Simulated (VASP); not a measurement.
# Cr in VASP: single point with PBEsol

Aim: the single point of Cr with PBEsol.

All numbers are computed with VASP 6.6.1; they aren't measurements. Logs are shortened: lines on timing, memory, paths and dates and some standing lists are left out, and cuts for length are marked.

### Step 1. The cell of the first run

The cell holds a slab with vacuum, 7 atoms: a = 2.880 Å, b = 2.494 Å, c = 28.219 Å, α = 90.00°, β = 90.00°, γ = 54.74°.

### Step 2. Single point, PBEsol

File INCAR:

```
SYSTEM = Cr
ALGO = Normal
DIPOL = 0.5 0.5 0.500
EDIFF = 1E-6
ENCUT = 400
GGA = PS
GGA_COMPAT = .False.
IDIPOL = 3
ISIF = 2
ISMEAR = 1
LASPH = .True.
LCHARG = .False.
LDIPOL = .True.
LREAL = .False.
LWAVE = .False.
NBANDS = 51
NELM = 120
NELMDL = -8
PREC = Accurate
SIGMA = 0.1
```

File KPOINTS:

```
k-points
0
Gamma
  16 16 1
  0 0 0
```

File POSCAR:

```
Cr
1.0
    2.8800000000      0.0000000000      0.0000000000
    1.4400000000      2.0364675300      0.0000000000
    0.0000000000      0.0000000000     28.2188051790
Cr
7
Direct
    0.0000000000      0.0000000000      0.2959718355
    0.5000000000      0.0000000000      0.3610801780
    0.0000000000      0.0000000000      0.4310081624
    0.5000000000      0.0000000000      0.4999999995
    0.0000000000      0.0000000000      0.5689918363
    0.5000000000      0.0000000000      0.6389198135
    0.0000000000      0.0000000000      0.7040281749
```

Potentials or basis: VASP PAW PBE potentials, release 64 (Cr_pv).

The run is started by

```sh
$ cat potpaw_PBE.64/Cr_pv/POTCAR > POTCAR
$ mpirun -np 1 vasp_std > vasp.out
```

OUTCAR:

```text
SYSTEM = Cr
   EDIFF = 1E-6
   ENCUT = 400
   GGA = PS
   ISIF = 2
   ISMEAR = 1
   LASPH = .True.
   LREAL = .False.
   NELM = 120
   NELMDL = -8
   PREC = Accurate

 ion  position               nearest neighbor table
   1  0.000  0.000  0.296-   2 2.33   2 2.33   2 2.74   2 2.74
   2  0.500  0.000  0.361-   1 2.33   1 2.33   3 2.44   3 2.44   1 2.74   1 2.74   3 2.84   3 2.84

   3  0.000  0.000  0.431-   4 2.42   4 2.42   2 2.44   2 2.44   4 2.82   4 2.82   2 2.84   2 2.84

   4  0.500  0.000  0.500-   5 2.42   5 2.42   3 2.42   3 2.42   5 2.82   5 2.82   3 2.82   3 2.82

   5  0.000  0.000  0.569-   4 2.42   4 2.42   6 2.44   6 2.44   4 2.82   4 2.82   6 2.84   6 2.84

   6  0.500  0.000  0.639-   7 2.33   7 2.33   5 2.44   5 2.44   7 2.74   7 2.74   5 2.84   5 2.84

   7  0.000  0.000  0.704-   6 2.33   6 2.33   6 2.74   6 2.74

  LATTYP: Found a base centered orthorhombic cell.
 ALAT       =     2.8800000000
 B/A-ratio  =     1.4142135625
 C/A-ratio  =     9.7981962427

  Lattice vectors:

 A1 = (   1.4400000000,  -2.0364675300,   0.0000000000)
 A2 = (   1.4400000000,   2.0364675300,   0.0000000000)
 A3 = (   0.0000000000,   0.0000000000,  28.2188051790)

Analysis of symmetry for initial positions (statically):
=====================================================================
 Subroutine PRICEL returns:
 Original cell was already a primitive cell.

 Routine SETGRP: Setting up the symmetry group for a
 base centered orthorhombic supercell.

 Subroutine GETGRP returns: Found  8 space group operations
 (whereof  8 operations were pure point group operations)
 out of a pool of  8 trial point group operations.

The static configuration has the point symmetry D_2h.

Analysis of symmetry for dynamics (positions and initial velocities):
=====================================================================
 Subroutine PRICEL returns:
 Original cell was already a primitive cell.

 Routine SETGRP: Setting up the symmetry group for a
 base centered orthorhombic supercell.

 Subroutine GETGRP returns: Found  8 space group operations
 (whereof  8 operations were pure point group operations)
 out of a pool of  8 trial point group operations.

The dynamic configuration has the point symmetry D_2h.

 Subroutine INISYM returns: Found  8 space group operations
 (whereof  8 operations are pure point group operations),
 and found     1 'primitive' translations

----------------------------------------------------------------------------------------

                                     Primitive cell

  volume of cell :     165.5040

  direct lattice vectors                    reciprocal lattice vectors
     2.880000000  0.000000000  0.000000000     0.347222222 -0.245523188  0.000000000
     1.440000000  2.036467530  0.000000000     0.000000000  0.491046376  0.000000000
     0.000000000  0.000000000 28.218805179     0.000000000  0.000000000  0.035437361

  length of vectors
     2.880000000  2.494153163 28.218805179     0.425258636  0.491046376  0.035437361

  position of ions in fractional coordinates (direct lattice)
     0.000000000  0.000000000  0.295971835
     0.500000000  0.000000000  0.361080178
     0.000000000  0.000000000  0.431008162
     0.500000000  0.000000000  0.499999999
     0.000000000  0.000000000  0.568991836
     0.500000000  0.000000000  0.638919814
     0.000000000  0.000000000  0.704028175

  ion indices of the primitive-cell ions
   primitive index   ion index
                 1           1
                 2           2
                 3           3
                 4           4
                 5           5
                 6           6
                 7           7

----------------------------------------------------------------------------------------

 KPOINTS: k-points

Automatic generation of k-mesh.
 Grid dimensions read from file:
 generate k-points for:   16   16    1

 Generating k-lattice:

  Cartesian coordinates                     Fractional coordinates (reciprocal lattice)
     0.021701389 -0.015345199  0.000000000     0.062500000  0.000000000  0.000000000
     0.000000000  0.030690398  0.000000000     0.000000000  0.062500000  0.000000000
     0.000000000  0.000000000  0.035437361     0.000000000  0.000000000  1.000000000

  Length of vectors
     0.026578665  0.030690398  0.035437361

  Shift w.r.t. Gamma in fractional coordinates (k-lattice)
     0.000000000  0.000000000  0.000000000

 Subroutine IBZKPT returns following result:
 ===========================================

 Found     73 irreducible k-points:

 Following reciprocal coordinates:
            Coordinates               Weight
  0.000000  0.000000  0.000000      1.000000
  0.062500 -0.000000  0.000000      4.000000
  0.125000 -0.000000  0.000000      4.000000
  0.187500 -0.000000  0.000000      4.000000
  0.250000 -0.000000  0.000000      4.000000
  0.312500  0.000000  0.000000      4.000000
[... 16 lines left out ...]
 -0.125000  0.062500  0.000000      4.000000
 -0.062500  0.062500  0.000000      4.000000
 [... further k-points ...]
   k-points           NKPTS =     73   k-points in BZ     NKDIM =     73   number of bands    NBANDS=     51
   number of dos      NEDOS =    301   number of ions     NIONS =      7
   total plane-waves  NPLWV =  61440
   dimension x,y,z NGX =    20 NGY =   16 NGZ =  192
   dimension x,y,z NGXF=    40 NGYF=   32 NGZF=  384
   ions per type =               7
   NGX,Y,Z   is equivalent  to a cutoff of  11.54, 10.66, 11.31 a.u.
   NGXF,Y,Z  is equivalent  to a cutoff of  23.09, 21.33, 22.62 a.u.
 SYSTEM =  Cr
   PREC   = accura    normal or accurate (medium, high low for compatibility)
   ISTART =      0    job   : 0-new  1-cont  2-samecut
   ICHARG =      2    charge: 1-file 2-atom 10-const
   ISPIN  =      1    spin polarized calculation?
   LNONCOLLINEAR =      F non collinear calculations
   LSORBIT =      F    spin-orbit coupling
   LASPH  =      T    aspherical Exc in radial PAW
   ENCUT  =  400.0 eV  29.40 Ry    5.42 a.u.   4.70  4.07 46.02*2*pi/ulx,y,z
   NELM   =    120;   NELMIN=  2; NELMDL= -8     # of ELM steps
   EDIFF  = 0.1E-05   stopping-criterion for ELM
   LREAL  =      F    real-space projection
   EDIFFG = 0.1E-04   stopping-criterion for IOM
   NSW    =      0    number of steps for IOM
   IBRION =     -1    ionic relax: 0-MD 1-quasi-New 2-CG
   NFREE  =      0    steps in history (QN), initial steepest desc. (CG)
   ISIF   =      2    stress and relaxation
   ISYM   =      2    0-nonsym 1-usesym 2-fastsym
   POTIM  = 0.5000    time-step for ionic-motion
   TEBEG  =    0.0;   TEEND  =   0.0 temperature during run
   PSTRESS=    0.0 pullay stress
   NELECT =      84.0000    total number of electrons
   NUPDOWN=      -1.0000    fix difference up-down
   EMIN   =  10.00;   EMAX   =-10.00  energy-range for DOS
   EFERMI =   0.00;   METHOD = LEGACY
   ISMEAR =     1;   SIGMA  =   0.10  broadening in eV -4-tet -1-fermi 0-gaus
   EFERMI_NEDOS =   21; number of points for ismear=-14 and -15
   IALGO  =     38    algorithm
   IMIX   =      4    mixing-type and parameters
     AMIX     =   0.40;   BMIX     =  1.00
     AMIX_MAG =   1.60;   BMIX_MAG =  1.00
  volume/ion in A,a.u.               =      23.64       159.55
  Fermi-wavevector in a.u.,A,eV,Ry     =   1.305865  2.467728 23.201801  1.705284
  Thomas-Fermi vector in A             =   2.436706
   LORBIT       =      0    0 simple, 1 ext, 2 COOP (PROOUT), +10 PAW based schemes
   GGA     = PS    functional components
   LHFCALC =     F    Hartree Fock is set to
   AEXX    =    0.0000 exact exchange contribution
   IVDW    =     0    specifies the selected vdW correction
   LEPSILON=     F    determine dielectric tensor
   LRPA    =     F    only Hartree local field effects (RPA)
 non-spin polarized calculation
 Methfessel and Paxton  Order N= 1 SIGMA  =   0.10
  energy-cutoff  :      400.00
  volume of cell :      165.50
 maximum number of plane-waves:      3094
   NGX =  9   NGY =  9   NGZ = 93

 dipolmoment           0.000000      0.000000      0.000000 electrons x Angstroem

 number of electron      84.0000028 magnetization

 dipolmoment           0.000000      0.000000     -0.000000 electrons x Angstroem

 Free energy of the ion-electron system (eV)
  ---------------------------------------------------
  ext. energy  EPLUGINS =         0.00000000
  ---------------------------------------------------
  free energy    TOTEN  =       -68.97596389 eV

  energy without entropy =      -68.97151533  energy(sigma->0) =      -68.97448104

 E-fermi :   2.9179     XC(G=0):  -7.4547

 val. band max:        2.9137183943   @ k =  -0.1250   0.4375   0.0000
 cond. band min:       2.9191950324   @ k =  -0.3750   0.0625   0.0000
 fundamental gap:      0.0054766380
 Fermi energy:         2.9178719296

 k-point     1 :       0.0000    0.0000    0.0000
  band No.  band energies     occupation
      1     -40.6038      2.00000
      2     -40.5120      2.00000
      3     -40.3501      2.00000
      4     -40.0935      2.00000
      5     -40.0195      2.00000
      6     -39.9839      2.00000
[... 43 lines left out ...]
     50       3.9483     -0.00000
     51       3.9579     -0.00000

 k-point     2 :       0.0625   -0.0000    0.0000
  band No.  band energies     occupation
      1     -40.5931      2.00000
      2     -40.5057      2.00000
      3     -40.3531      2.00000
      4     -40.1188      2.00000
      5     -40.0251      2.00000
      6     -39.9935      2.00000
[... 43 lines left out ...]
     50       3.8367     -0.00000
     51       3.9381     -0.00000

 k-point     3 :       0.1250   -0.0000    0.0000
  band No.  band energies     occupation
      1     -40.5613      2.00000
      2     -40.4889      2.00000
      3     -40.3643      2.00000
      4     -40.1801      2.00000
      5     -40.0474      2.00000
      6     -40.0404      2.00000
[... 43 lines left out ...]
     50       3.7144     -0.00000
     51       3.8380     -0.00000
[... 1027 lines left out ...]
 k-point    23 :      -0.1250    0.0625    0.0000
  band No.  band energies     occupation
      1     -40.5343      2.00000
      2     -40.4693      2.00000
      3     -40.3595      2.00000
      4     -40.2033      2.00000
      5     -40.0921      2.00000
      6     -40.0848      2.00000
[... 43 lines left out ...]
     50       3.5468     -0.00000
     51       3.7328     -0.00000

 k-point    24 :      -0.0625    0.0625    0.0000
  band No.  band energies     occupation
      1     -40.5736      2.00000
      2     -40.4897      2.00000
      3     -40.3440      2.00000
      4     -40.1243      2.00000
      5     -40.0510      2.00000
      6     -40.0190      2.00000
[... 43 lines left out ...]
     50       3.5639     -0.00000
     51       3.8025     -0.00000

 [... further k-points ...]

------------------------ aborting loop because EDIFF is reached ----------------------------------------

 vacuum level on the upper side and lower side of the slab       (xc-potential included)        -0.178        -0.178

  FORCE on cell =-STRESS in cart. coord.  units (eV):
  Direction    XX          YY          ZZ          XY          YZ          ZX
  --------------------------------------------------------------------------------------
  -------------------------------------------------------------------------------------
  Total       -8.5162946     -6.1698193     -0.9679744      0.0000000      0.0000000      0.0000000
  in kB      -82.4427861    -59.7275124     -9.3705663      0.0000000      0.0000000      0.0000000
  external PRESSURE =     -50.5136216 kB  Pullay stress =       0.0000000 kB

 VOLUME and BASIS-vectors are now :
 -----------------------------------------------------------------------------
  energy-cutoff  :      400.00
  volume of cell :      165.50
      direct lattice vectors                 reciprocal lattice vectors
     2.880000000  0.000000000  0.000000000     0.347222222 -0.245523188  0.000000000
     1.440000000  2.036467530  0.000000000     0.000000000  0.491046376  0.000000000
     0.000000000  0.000000000 28.218805179     0.000000000  0.000000000  0.035437361

 POSITION                                       TOTAL-FORCE (eV/Angst)
 -----------------------------------------------------------------------------------
      0.00000      0.00000      8.35197        -0.000000     -0.000000      0.013690
      1.44000      0.00000     10.18925         0.000000      0.000000      0.006112
      0.00000      0.00000     12.16254         0.000000     -0.000000      0.002676
      1.44000      0.00000     14.10940        -0.000000      0.000000      0.000000
      0.00000      0.00000     16.05627         0.000000      0.000000     -0.002676
      1.44000      0.00000     18.02955        -0.000000      0.000000     -0.006112
      0.00000      0.00000     19.86683         0.000000      0.000000     -0.013690
 -----------------------------------------------------------------------------------
    total drift:                               -0.000000      0.000000      0.000001

  FREE ENERGIE OF THE ION-ELECTRON SYSTEM (eV)
  ---------------------------------------------------
  free  energy   TOTEN  =       -68.9759638897 eV

  energy  without entropy=      -68.9715153331  energy(sigma->0) =      -68.97448104

 vacuum level on the upper side and lower side of the slab         7.578         7.578
```

Run time: 31 min. Hardware: 1 thread of Intel Xeon 8259CL, shared host; peak memory 0.43 GiB.

Results:

| Item | Value |
| --- | --- |
| Free energy | -68.9760 eV |
| Largest force | 0.014 eV/Å |
| Band gap on the k mesh | zero (bands 42 and 43 overlap by 1.50 eV) |

Forces in eV/Å, atoms in the order of the input:
```
Cr   0.000  0.000  0.014
Cr   0.000  0.000  0.006
Cr   0.000  0.000  0.003
Cr   0.000  0.000  0.000
Cr   0.000  0.000 -0.003
Cr   0.000  0.000 -0.006
Cr   0.000  0.000 -0.014
```

Levels at points of the mesh, in eV from the Fermi level:
```
           k point  band 39  band 40  band 41  band 42  band 43  band 44  band 45  band 46
(0.00, 0.00, 0.00)    -0.82    -0.80    -0.77    -0.75    -0.20    -0.10     0.67     0.76
(0.50, 0.00, 0.00)    -0.36     0.04     0.64     0.88     0.89     0.98     0.99     1.04
(0.00, 0.50, 0.00)     0.47     0.61     0.82     0.86     1.04     1.10     1.36     1.69
```

Caveat: the PAW data sets were made with another functional, which shifts forces and pressure a little; the run has no spin polarisation. Spin polarisation is off, so any magnetic state and its effect on volume and gap are missing.
